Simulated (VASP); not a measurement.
# AcSiOs (P-6m2) in VASP: further runs, part 2 of 2

VASP 6.6.1. The steps go on from the part before.

## 5. Single point, PBEsol

File INCAR:

```
SYSTEM = AcSiOs
PREC = Accurate
ENCUT = 520
EDIFF = 1E-6
ISMEAR = 0
SIGMA = 0.05
LREAL = .FALSE.
LASPH = .TRUE.
NELM = 100
ALGO = Normal
ISIF = 2
LWAVE = .FALSE.
LCHARG = .FALSE.
GGA = PS
NBANDS = 18
```

File KPOINTS:

```
Automatic mesh
0
G
  8 8 8
  0 0 0
```

File POSCAR:

```
AcSiOs
1.0
    4.1365014446      0.0000000000      0.0000000000
   -2.0682507223      3.5823153339      0.0000000000
    0.0000000000      0.0000000000      4.5919758776
Ac Os Si
1 1 1
Direct
    0.0000000000      0.0000000000      0.0000000000
    0.6666666667      0.3333333333      0.5000000000
    0.3333333333      0.6666666667      0.5000000000
```

Run with:

```
$ cat potpaw_PBE.64/Ac/POTCAR potpaw_PBE.64/Os/POTCAR potpaw_PBE.64/Si/POTCAR > POTCAR
$ mpirun -np 1 vasp_std > vasp.out
```

It took 56 s on 1 thread of Intel Xeon Platinum 8375C at 2.90GHz (Ice Lake), shared host; peak memory 0.25 GiB.

Results (log left out):

| Quantity | Value |
| --- | --- |
| Free energy | -23.6370 eV |
| Pressure | 0.2 GPa |
| Band gap on the k mesh | zero (an odd number of electrons rules out a gap without spin polarisation) |

Stress tensor (GPa, compression positive):
```
 0.36  0.00  0.00
 0.00  0.36  0.00
 0.00  0.00 -0.04
```

Levels at points of the mesh, in eV from the Fermi level:
| k point | band 8 | band 9 | band 10 | band 11 | band 12 | band 13 | band 14 | band 15 |
| --- | --- | --- | --- | --- | --- | --- | --- | --- |
| (0.00, 0.00, 0.00) | -3.41 | -1.70 | -1.70 | -0.50 | 0.53 | 1.24 | 1.24 | 3.73 |
| (0.50, 0.00, 0.00) | -2.54 | -2.44 | -2.19 | -1.86 | 0.51 | 0.62 | 1.36 | 3.11 |
| (0.00, 0.00, 0.50) | -4.21 | -2.02 | -2.02 | -1.13 | 2.08 | 2.52 | 2.52 | 3.32 |
| (0.50, 0.00, 0.50) | -2.49 | -1.89 | -1.45 | -1.03 | -0.88 | -0.07 | 0.93 | 4.45 |

Caveat: the PAW data sets were made with another functional, which shifts forces and pressure a little; spin-orbit coupling is left out, which moves the levels of the heavy elements.

## 6. Single point, PBEsol (23.14 Å³/atom)

This run uses another cell than the first one, of 23.14 Å³/atom.

File INCAR:

```
SYSTEM = AcSiOs
  PREC = Accurate
  ENCUT = 520
  EDIFF = 1E-6
  ISMEAR = 0
  SIGMA = 0.05
  LREAL = .False.
  LASPH = .True.
  NELM = 100
  ALGO = Normal
  ISIF = 2
  LWAVE = .False.
  LCHARG = .True.
  GGA = PS
  LELF = .True.
  LVHAR = .True.
  NBANDS = 18
```

File KPOINTS:

```
regular mesh
0
Gamma
  8 8 8
  0 0 0
```

File POSCAR:

```
AcSiOs
1.0
    4.1520664460      0.0000000000      0.0000000000
   -2.0760332230      3.5957950204      0.0000000000
    0.0000000000      0.0000000000      4.6487644413
Ac Os Si
1 1 1
Direct
    0.0000000000      0.0000000000      0.0000000000
    0.6666666667      0.3333333333      0.5000000000
    0.3333333333      0.6666666667      0.5000000000
```

Potentials or basis: VASP PAW PBE potentials, release 64 (Ac, Os, Si).

Run with:

```
$ cat potpaw_PBE.64/Ac/POTCAR potpaw_PBE.64/Os/POTCAR potpaw_PBE.64/Si/POTCAR > POTCAR
$ mpirun -np 1 vasp_std > vasp.out
```

It took 56 s on 1 thread of Intel Xeon Platinum 8375C at 2.90GHz (Ice Lake), shared host; peak memory 0.25 GiB.

It converged, with:

```yaml
Free_energy: -23.6292 eV
Pressure: -1.9 GPa
Band_gap_on_the_k_mesh: zero (an odd number of electrons rules out a gap without spin polarisation)
```

Stress tensor (GPa, compression positive):
```
-1.74  0.00  0.00
 0.00 -1.74  0.00
 0.00  0.00 -2.08
```

Levels at points of the mesh, in eV from the Fermi level:
```
           k point  band 9  band 10  band 11  band 12  band 13  band 14
(0.00, 0.00, 0.00)   -1.64    -1.64    -0.55     0.56     1.26     1.26
(0.50, 0.00, 0.00)   -2.39    -2.13    -1.81     0.51     0.59     1.32
(0.00, 0.00, 0.50)   -1.94    -1.94    -1.11     2.04     2.54     2.54
(0.50, 0.00, 0.50)   -1.88    -1.42    -1.03    -0.81    -0.07     0.89
```

Caveat: the PAW data sets were made with another functional, which shifts forces and pressure a little; spin-orbit coupling is left out, which moves the levels of the heavy elements.

## 7. Relaxation of shape and atoms at fixed volume, PBEsol (23.14 Å³/atom)

This run uses another cell than the first one, of 23.14 Å³/atom.

File INCAR:

```
SYSTEM = AcSiOs
PREC = Accurate
ENCUT = 600
EDIFF = 1E-6
ISMEAR = 0
SIGMA = 0.05
LREAL = .False.
LASPH = .True.
NELM = 100
ALGO = Normal
ISIF = 4
LWAVE = .False.
LCHARG = .False.
GGA = PS
IBRION = 2
NSW = 60
EDIFFG = -0.01
```

KPOINTS is that of step 6.

File POSCAR:

```
AcSiOs
1.0
    4.1638962923      0.0000000000      0.0000000000
   -2.0819481462      3.6060399679      0.0000000000
    0.0000000000      0.0000000000      4.6223872001
Ac Os Si
1 1 1
Direct
    0.0000000000      0.0000000000      0.0000000000
    0.6666666667      0.3333333333      0.5000000000
    0.3333333333      0.6666666667      0.5000000000
```

Potentials or basis: VASP PAW PBE potentials, release 64 (Ac, Os, Si).

Run with:

```
$ cat potpaw_PBE.64/Ac/POTCAR potpaw_PBE.64/Os/POTCAR potpaw_PBE.64/Si/POTCAR > POTCAR
$ mpirun -np 1 vasp_std > vasp.out
```

OUTCAR:

```text
SYSTEM = AcSiOs
   PREC = Accurate
   ENCUT = 600
   EDIFF = 1E-6
   ISMEAR = 0
   LREAL = .False.
   LASPH = .True.
   NELM = 100
   ISIF = 4
   GGA = PS
   IBRION = 2
   NSW = 60
   EDIFFG = -0.01

 ion  position               nearest neighbor table
   1  0.000  0.000  0.000-   2 3.33   3 3.33   2 3.33   3 3.33   2 3.33   2 3.33   3 3.33   3 3.33
                             2 3.33   2 3.33   3 3.33   3 3.33
   2  0.667  0.333  0.500-   3 2.40   3 2.40   3 2.40   1 3.33   1 3.33   1 3.33   1 3.33   1 3.33
                             1 3.33
   3  0.333  0.667  0.500-   2 2.40   2 2.40   2 2.40   1 3.33   1 3.33   1 3.33   1 3.33   1 3.33
                             1 3.33

  LATTYP: Found a hexagonal cell.
 ALAT       =     4.1638962923
 C/A-ratio  =     1.1101110296

  Lattice vectors:

 A1 = (   4.1638962923,   0.0000000000,   0.0000000000)
[... 279 lines left out ...]
      6       3.5255      2.00000
      7       3.5255      2.00000
      8       4.0686      2.00000
      9       5.7653      2.00000
     10       5.7653      2.00000
     11       6.8691      2.00000
     12       7.9603      0.00000
     13       8.6540      0.00000
     14       8.6540      0.00000
[... 401 lines left out ...]
      2      -7.6525      2.00000
      3      -7.2565      2.00000
      4      -7.0652      2.00000
      5      -0.6687      2.00000
      6       2.7438      2.00000
      7       4.1737      2.00000
      8       4.5745      2.00000
      9       5.5180      2.00000
     10       5.6193      2.00000
     11       6.0861      2.00000
     12       7.4969      0.00833
     13       7.7522      0.00000
     14       8.4842      0.00000
     15      10.6308      0.00000

 [... further k-points ...]

------------------------ aborting loop because EDIFF is reached ----------------------------------------

  FORCE on cell =-STRESS in cart. coord.  units (eV):
  Direction    XX          YY          ZZ          XY          YZ          ZX
  --------------------------------------------------------------------------------------
  -------------------------------------------------------------------------------------
  Total       -0.8384249     -0.8384249     -0.8403934      0.0000000      0.0000000     -0.0000000
  in kB      -19.3543220    -19.3543220    -19.3997646      0.0000000      0.0000000     -0.0000000
  external PRESSURE =     -19.3694696 kB  Pullay stress =       0.0000000 kB
[... 18 lines left out ...]
  FREE ENERGIE OF THE ION-ELECTRON SYSTEM (eV)
  ---------------------------------------------------
  free  energy   TOTEN  =       -23.6294482836 eV

  energy  without entropy=      -23.6242618776  energy(sigma->0) =      -23.62685508

 reached required accuracy - stopping structural energy minimisation
```

OSZICAR:

```text
N       E                     dE             d eps       ncg     rms          rms(c)
DAV:   1     0.201574285067E+03    0.20157E+03   -0.10099E+04  1500   0.154E+03
DAV:   2     0.106065668754E+02   -0.19097E+03   -0.18926E+03  1764   0.364E+02
DAV:   3    -0.225223132078E+02   -0.33129E+02   -0.32588E+02  2304   0.131E+02
[... 19 lines left out ...]
DAV:   1    -0.236295643853E+02   -0.14894E-03   -0.12178E-02  1928   0.914E-01    0.659E-02
DAV:   2    -0.236294797146E+02    0.84671E-04   -0.34122E-04  2130   0.169E-01    0.358E-02
DAV:   3    -0.236294550130E+02    0.24702E-04   -0.10413E-04  2249   0.781E-02    0.177E-02
DAV:   4    -0.236294484208E+02    0.65922E-05   -0.29252E-05  2492   0.451E-02    0.819E-03
DAV:   5    -0.236294482836E+02    0.13724E-06   -0.20571E-06  1594   0.109E-02
   3 F= -.23629448E+02 E0= -.23626855E+02  d E =-.202388E-03
```

CONTCAR:

```text
AcSiOs
   1.00000000000000
     4.1580910238817772    0.0000000000014999    0.0000000000000000
    -2.0790455119895199    3.6010124579709148   -0.0000000000000000
    -0.0000000000000000    0.0000000000000000    4.6353031898664749
  Ac              Os              Si
     1     1     1
Direct
     0.0000000000000000    0.0000000000000000    0.0000000000000000
     0.6666666667000030    0.3333333332999970    0.5000000000000000
     0.3333333332999970    0.6666666667000030    0.5000000000000000

  0.00000000E+00  0.00000000E+00  0.00000000E+00
  0.00000000E+00  0.00000000E+00  0.00000000E+00
  0.00000000E+00  0.00000000E+00  0.00000000E+00
```

It took 1.9 min on 1 thread of Intel Xeon Platinum 8375C at 2.90GHz (Ice Lake), shared host; peak memory 0.3 GiB.

Results:

```yaml
Free_energy: -23.6294 eV
Energy_gained_by_relaxing: 0.1 meV/atom
Ionic_steps: 3
Pressure_after_relaxing: -1.9 GPa
Band_gap_on_the_k_mesh: zero (an odd number of electrons rules out a gap without spin polarisation)
```

Step by step:
| step | energy change (eV) | largest force (eV/Å) | pressure (GPa) | volume (Å³) |
| --- | --- | --- | --- | --- |
| 1 | 0.0000 | 0.0000 | -2.04 | 69.41 |
| 2 | -0.0002 | 0.0000 | -1.98 | 69.41 |
| 3 | -0.0002 | 0.0000 | -1.94 | 69.41 |

Final structure:
```yaml
crystal:
  lattice:
    - [4.15809, 0.00000, 0.00000]
    - [-2.07905, 3.60101, 0.00000]
    - [0.00000, 0.00000, 4.63530]
  atoms:
    - { symbol: Ac, position: [0.00000, 0.00000, 0.00000] }
    - { symbol: Os, position: [0.66667, 0.33333, 0.50000] }
    - { symbol: Si, position: [0.33333, 0.66667, 0.50000] }
```

Caveat: the PAW data sets were made with another functional, which shifts forces and pressure a little; spin-orbit coupling is left out, which moves the levels of the heavy elements.

## 8. Overview

| task | cell | k mesh | cutoff (eV) | gap on the mesh (eV) | pressure (GPa) |
| --- | --- | --- | --- | --- | --- |
| single point | a = 4.139, b = 4.139, c = 4.595 Å, angles 90.0, 90.0, 120.0°, 3 atoms | 8 × 8 × 8 | 520 | none | 0.0 |
| relaxation of shape and atoms at fixed volume | relaxed from a = 4.142, b = 4.142, c = 4.588 Å, angles 90.0, 90.0, 120.0°, 3 atoms | 8 × 8 × 8 | 600 | none | 0.0 |
| single point | a = 4.369, b = 4.369, c = 4.705 Å, angles 90.0, 90.0, 120.0°, 3 atoms | 6 × 6 × 4 | 520 | none | -12.3 |
| single point | a = 4.137, b = 4.137, c = 4.592 Å, angles 90.0, 90.0, 120.0°, 3 atoms | 8 × 8 × 8 | 520 | none | 0.2 |
| single point | a = 4.152, b = 4.152, c = 4.649 Å, angles 90.0, 90.0, 120.0°, 3 atoms | 8 × 8 × 8 | 520 | none | -1.9 |
| relaxation of shape and atoms at fixed volume | relaxed from a = 4.164, b = 4.164, c = 4.622 Å, angles 90.0, 90.0, 120.0°, 3 atoms | 8 × 8 × 8 | 600 | none | -1.9 |

Alike in all rows: level PBEsol; potentials or basis VASP PAW PBE potentials, release 64 (Ac, Os, Si); no spin polarisation; smearing gaussian 0.05 eV.

Caveats: the PAW data sets were made with another functional, which shifts forces and pressure a little; spin-orbit coupling is left out, which moves the levels of the heavy elements; the stress differs along the axes, from -14 to -9 GPa (at least some runs).

Absolute energies hang on the potentials; compare differences alone.
